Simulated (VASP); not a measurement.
# PaS (Fm-3m) in VASP: notebook

PaS is run at these levels: PBEsol; tasks: single point.

All numbers are computed with VASP 6.6.1; they aren't measurements. Logs are shortened: lines on timing, memory, paths and dates and some standing lists are left out, and cuts for length are marked.

## Step 1: The cell of the first run

The structure is cubic, space group Fm-3m (No. 225). Conventional cell: a = 5.445 Å, b = 5.445 Å, c = 5.445 Å, α = 90.00°, β = 90.00°, γ = 90.00°. Within 3.6 Å of Pa (site symmetry m-3m) lie 6 S at 2.72 Å. S (site symmetry m-3m) has 6 Pa at 2.72 Å within 3.6 Å.

## Step 2: Single point, PBEsol, collinear spin (20.18 Å³/atom)

INCAR reads:

```
SYSTEM = PaS
PREC = Accurate
ENCUT = 500
EDIFF = 1E-6
ISMEAR = 0
SIGMA = 0.05
LREAL = .FALSE.
LASPH = .TRUE.
NELM = 200
ALGO = Normal
ISIF = 2
LWAVE = .FALSE.
LCHARG = .FALSE.
ISPIN = 2
MAGMOM = 0.35 0
LORBIT = 11
LMAXMIX = 6
GGA = PS
NBANDS = 20
GGA_COMPAT = .FALSE.
```

KPOINTS reads:

```
regular mesh
0
G
  6 6 6
  0 0 0
```

POSCAR reads:

```
PaS
1.0
    0.0000000000      2.7223744757      2.7223744757
    2.7223744757      0.0000000000      2.7223744757
    2.7223744757      2.7223744757      0.0000000000
Pa S
1 1
Direct
    0.5000000000      0.5000000000      0.5000000000
    0.0000000000      0.0000000000      0.0000000000
```

Potentials or basis: VASP PAW PBE potentials, release 64 (Pa, S).

On the command line:

```bash
$ cat potpaw_PBE.64/Pa/POTCAR potpaw_PBE.64/S/POTCAR > POTCAR
$ mpirun -np 1 vasp_std > vasp.out
```

OUTCAR:

```text
SYSTEM = PaS
   PREC = Accurate
   ENCUT = 500
   EDIFF = 1E-6
   ISMEAR = 0
   LREAL = .FALSE.
   LASPH = .TRUE.
   NELM = 200
   ISIF = 2
   ISPIN = 2
   LORBIT = 11
   GGA = PS

 ion  position               nearest neighbor table
   1  0.500  0.500  0.500-   2 2.72   2 2.72   2 2.72   2 2.72   2 2.72   2 2.72
   2  0.000  0.000  0.000-   1 2.72   1 2.72   1 2.72   1 2.72   1 2.72   1 2.72

  LATTYP: Found a face centered cubic cell.
 ALAT       =     5.4447489514

  Lattice vectors:

 A1 = (   0.0000000000,   2.7223744757,   2.7223744757)
 A2 = (   2.7223744757,   0.0000000000,   2.7223744757)
 A3 = (   2.7223744757,   2.7223744757,   0.0000000000)

Analysis of symmetry for initial positions (statically):
=====================================================================
 Subroutine PRICEL returns:
 Original cell was already a primitive cell.

 Routine SETGRP: Setting up the symmetry group for a
 face centered cubic supercell.

 Subroutine GETGRP returns: Found 48 space group operations
 (whereof 48 operations were pure point group operations)
 out of a pool of 48 trial point group operations.

The static configuration has the point symmetry O_h .

Analysis of symmetry for dynamics (positions and initial velocities):
=====================================================================
 Subroutine PRICEL returns:
 Original cell was already a primitive cell.

 Routine SETGRP: Setting up the symmetry group for a
 face centered cubic supercell.

 Subroutine GETGRP returns: Found 48 space group operations
 (whereof 48 operations were pure point group operations)
 out of a pool of 48 trial point group operations.

The dynamic configuration has the point symmetry O_h .

Analysis of structural, dynamic, and magnetic symmetry:
=====================================================================
 Subroutine PRICEL returns:
 Original cell was already a primitive cell.

 Routine SETGRP: Setting up the symmetry group for a
 face centered cubic supercell.

 Subroutine GETGRP returns: Found 48 space group operations
 (whereof 48 operations were pure point group operations)
 out of a pool of 48 trial point group operations.

The overall configuration has the point symmetry O_h .

 Subroutine INISYM returns: Found 48 space group operations
 (whereof 48 operations are pure point group operations),
 and found     1 'primitive' translations

----------------------------------------------------------------------------------------

                                     Primitive cell

  volume of cell :      40.3528

  direct lattice vectors                    reciprocal lattice vectors
     0.000000000  2.722374476  2.722374476    -0.183663197  0.183663197  0.183663197
     2.722374476  0.000000000  2.722374476     0.183663197 -0.183663197  0.183663197
     2.722374476  2.722374476  0.000000000     0.183663197  0.183663197 -0.183663197

  length of vectors
     3.850018905  3.850018905  3.850018905     0.318113989  0.318113989  0.318113989

  position of ions in fractional coordinates (direct lattice)
     0.500000000  0.500000000  0.500000000
     0.000000000  0.000000000  0.000000000

  ion indices of the primitive-cell ions
   primitive index   ion index
                 1           1
                 2           2

----------------------------------------------------------------------------------------

 KPOINTS: regular mesh

Automatic generation of k-mesh.
 Grid dimensions read from file:
 generate k-points for:    6    6    6

 Generating k-lattice:

  Cartesian coordinates                     Fractional coordinates (reciprocal lattice)
    -0.030610533  0.030610533  0.030610533     0.166666667  0.000000000  0.000000000
     0.030610533 -0.030610533  0.030610533     0.000000000  0.166666667  0.000000000
     0.030610533  0.030610533 -0.030610533     0.000000000  0.000000000  0.166666667

  Length of vectors
     0.053018998  0.053018998  0.053018998

  Shift w.r.t. Gamma in fractional coordinates (k-lattice)
     0.000000000  0.000000000  0.000000000

 Subroutine IBZKPT returns following result:
 ===========================================

 Found     16 irreducible k-points:

 Following reciprocal coordinates:
            Coordinates               Weight
  0.000000  0.000000  0.000000      1.000000
  0.166667  0.000000  0.000000      8.000000
  0.333333  0.000000  0.000000      8.000000
  0.500000  0.000000  0.000000      4.000000
  0.166667  0.166667  0.000000      6.000000
  0.333333  0.166667  0.000000     24.000000
[... 8 lines left out ...]
 -0.333333  0.333333  0.166667     24.000000
 -0.333333  0.500000  0.166667     12.000000
   k-points           NKPTS =     16   k-points in BZ     NKDIM =     16   number of bands    NBANDS=     20
   number of dos      NEDOS =    301   number of ions     NIONS =      2
   total plane-waves  NPLWV =  21952
   dimension x,y,z NGX =    28 NGY =   28 NGZ =   28
   dimension x,y,z NGXF=    56 NGYF=   56 NGZF=   56
   ions per type =               1   1
   NGX,Y,Z   is equivalent  to a cutoff of  12.09, 12.09, 12.09 a.u.
   NGXF,Y,Z  is equivalent  to a cutoff of  24.18, 24.18, 24.18 a.u.
 SYSTEM =  PaS
   PREC   = accura    normal or accurate (medium, high low for compatibility)
   ISTART =      0    job   : 0-new  1-cont  2-samecut
   ICHARG =      2    charge: 1-file 2-atom 10-const
   ISPIN  =      2    spin polarized calculation?
   LNONCOLLINEAR =      F non collinear calculations
   LSORBIT =      F    spin-orbit coupling
   LASPH  =      T    aspherical Exc in radial PAW
   ENCUT  =  500.0 eV  36.75 Ry    6.06 a.u.   7.02  7.02  7.02*2*pi/ulx,y,z
   NELM   =    200;   NELMIN=  2; NELMDL= -5     # of ELM steps
   EDIFF  = 0.1E-05   stopping-criterion for ELM
   LREAL  =      F    real-space projection
   EDIFFG = 0.1E-04   stopping-criterion for IOM
   NSW    =      0    number of steps for IOM
   IBRION =     -1    ionic relax: 0-MD 1-quasi-New 2-CG
   NFREE  =      0    steps in history (QN), initial steepest desc. (CG)
   ISIF   =      2    stress and relaxation
   ISYM   =      2    0-nonsym 1-usesym 2-fastsym
   POTIM  = 0.5000    time-step for ionic-motion
   TEBEG  =    0.0;   TEEND  =   0.0 temperature during run
   PSTRESS=    0.0 pullay stress
   NELECT =      19.0000    total number of electrons
   NUPDOWN=      -1.0000    fix difference up-down
   EMIN   =  10.00;   EMAX   =-10.00  energy-range for DOS
   EFERMI =   0.00;   METHOD = LEGACY
   ISMEAR =     0;   SIGMA  =   0.05  broadening in eV -4-tet -1-fermi 0-gaus
   EFERMI_NEDOS =   21; number of points for ismear=-14 and -15
   IALGO  =     38    algorithm
   IMIX   =      4    mixing-type and parameters
     AMIX     =   0.40;   BMIX     =  1.00
     AMIX_MAG =   1.60;   BMIX_MAG =  1.00
  volume/ion in A,a.u.               =      20.18       136.16
  Fermi-wavevector in a.u.,A,eV,Ry     =   1.273605  2.406765 22.069606  1.622070
  Thomas-Fermi vector in A             =   2.406419
   LORBIT       =     11    0 simple, 1 ext, 2 COOP (PROOUT), +10 PAW based schemes
   GGA     = PS    functional components
   LHFCALC =     F    Hartree Fock is set to
   AEXX    =    0.0000 exact exchange contribution
   IVDW    =     0    specifies the selected vdW correction
   LEPSILON=     F    determine dielectric tensor
   LRPA    =     F    only Hartree local field effects (RPA)
 spin polarized calculation
 Gauss-broadening in eV      SIGMA  =   0.05
  energy-cutoff  :      500.00
  volume of cell :       40.35
 maximum number of plane-waves:      1034
   NGX = 13   NGY = 13   NGZ = 13

 number of electron      18.9999998 magnetization       0.3953896

 Free energy of the ion-electron system (eV)
  ---------------------------------------------------
  ext. energy  EPLUGINS =         0.00000000
  ---------------------------------------------------
  free energy    TOTEN  =       -17.98906298 eV

  energy without entropy =      -17.98461472  energy(sigma->0) =      -17.98683885

 E-fermi :  11.7948     XC(G=0): -11.8175

 val. band max:       11.7767115532   @ k =  -0.3333   0.1667   0.0000
 cond. band min:      11.7995216891   @ k =  -0.3333   0.3333   0.0000
 fundamental gap:      0.0228101359
 Fermi energy:        11.7947860076

 spin component 1

 k-point     1 :       0.0000    0.0000    0.0000
  band No.  band energies     occupation
      1     -30.6125      1.00000
      2      -6.7515      1.00000
      3      -6.7515      1.00000
      4      -6.7515      1.00000
      5      -3.4030      1.00000
      6       7.4854      1.00000
[... 12 lines left out ...]
     19      14.4883      0.00000
     20      14.4883      0.00000
[... 323 lines left out ...]
 k-point    16 :      -0.3333    0.5000    0.1667
  band No.  band energies     occupation
      1     -30.5049      1.00000
      2      -7.8442      1.00000
      3      -7.5162      1.00000
      4      -7.4681      1.00000
      5      -2.3978      1.00000
      6       6.2150      1.00000
[... 12 lines left out ...]
     19      17.1046      0.00000
     20      17.5133      0.00000
 Fermi energy:        11.7947860076

 spin component 2

 k-point     1 :       0.0000    0.0000    0.0000
  band No.  band energies     occupation
      1     -30.4427      1.00000
      2      -6.6079      1.00000
      3      -6.6079      1.00000
      4      -6.6079      1.00000
      5      -3.3766      1.00000
      6       7.5287      1.00000
[... 12 lines left out ...]
     19      14.6111      0.00000
     20      14.6111      0.00000
[... 323 lines left out ...]
 k-point    16 :      -0.3333    0.5000    0.1667
  band No.  band energies     occupation
      1     -30.3345      1.00000
      2      -7.7050      1.00000
      3      -7.3853      1.00000
      4      -7.3274      1.00000
      5      -2.3697      1.00000
      6       6.2673      1.00000
[... 12 lines left out ...]
     19      17.2060      0.00000
     20      17.6474      0.00000

------------------------ aborting loop because EDIFF is reached ----------------------------------------

  FORCE on cell =-STRESS in cart. coord.  units (eV):
  Direction    XX          YY          ZZ          XY          YZ          ZX
  --------------------------------------------------------------------------------------
  -------------------------------------------------------------------------------------
  Total       -0.0548941     -0.0548941     -0.0548941     -0.0000000     -0.0000000      0.0000000
  in kB       -2.1795271     -2.1795271     -2.1795271     -0.0000000     -0.0000000      0.0000000
  external PRESSURE =      -2.1795271 kB  Pullay stress =       0.0000000 kB

 VOLUME and BASIS-vectors are now :
 -----------------------------------------------------------------------------
  energy-cutoff  :      500.00
  volume of cell :       40.35
      direct lattice vectors                 reciprocal lattice vectors
     0.000000000  2.722374476  2.722374476    -0.183663197  0.183663197  0.183663197
     2.722374476  0.000000000  2.722374476     0.183663197 -0.183663197  0.183663197
     2.722374476  2.722374476  0.000000000     0.183663197  0.183663197 -0.183663197

 POSITION                                       TOTAL-FORCE (eV/Angst)
 -----------------------------------------------------------------------------------
      2.72237      2.72237      2.72237         0.000000     -0.000000     -0.000000
      0.00000      0.00000      0.00000         0.000000      0.000000      0.000000
 -----------------------------------------------------------------------------------
    total drift:                                0.000000      0.000000      0.000000

  FREE ENERGIE OF THE ION-ELECTRON SYSTEM (eV)
  ---------------------------------------------------
  free  energy   TOTEN  =       -17.9890629760 eV

  energy  without entropy=      -17.9846147213  energy(sigma->0) =      -17.98683885

 total charge

# of ion       s       p       d       f       tot
--------------------------------------------------
    1        2.125   5.933   1.329   1.428  10.814
    2        1.318   2.432   0.000   0.000   3.750
--------------------------------------------------
tot          3.442   8.365   1.329   1.428  14.564

 magnetization (x)

# of ion       s       p       d       f       tot
--------------------------------------------------
    1        0.003   0.006   0.040   0.276   0.325
    2       -0.001  -0.010   0.000   0.000  -0.011
--------------------------------------------------
tot          0.001  -0.004   0.040   0.276   0.313
```

It took 66 s on 1 thread of Intel Xeon 8259CL, shared host; peak memory 0.19 GiB.

Results:

| Item | Value |
| --- | --- |
| Free energy | -17.9891 eV |
| Pressure | -0.2 GPa |
| Net moment | 0.40 μB per cell |
| Site moments | Pa +0.33; S -0.01 μB |
| Valence electrons inside the program's atomic spheres | Pa 10.81; S 3.75 |

Caveat: a moment this small can come from the mesh or the smearing; the PAW data sets were made with another functional, which shifts forces and pressure a little; spin-orbit coupling is left out, which moves the levels of the heavy elements.

(Part 1 of 2 ends here.)
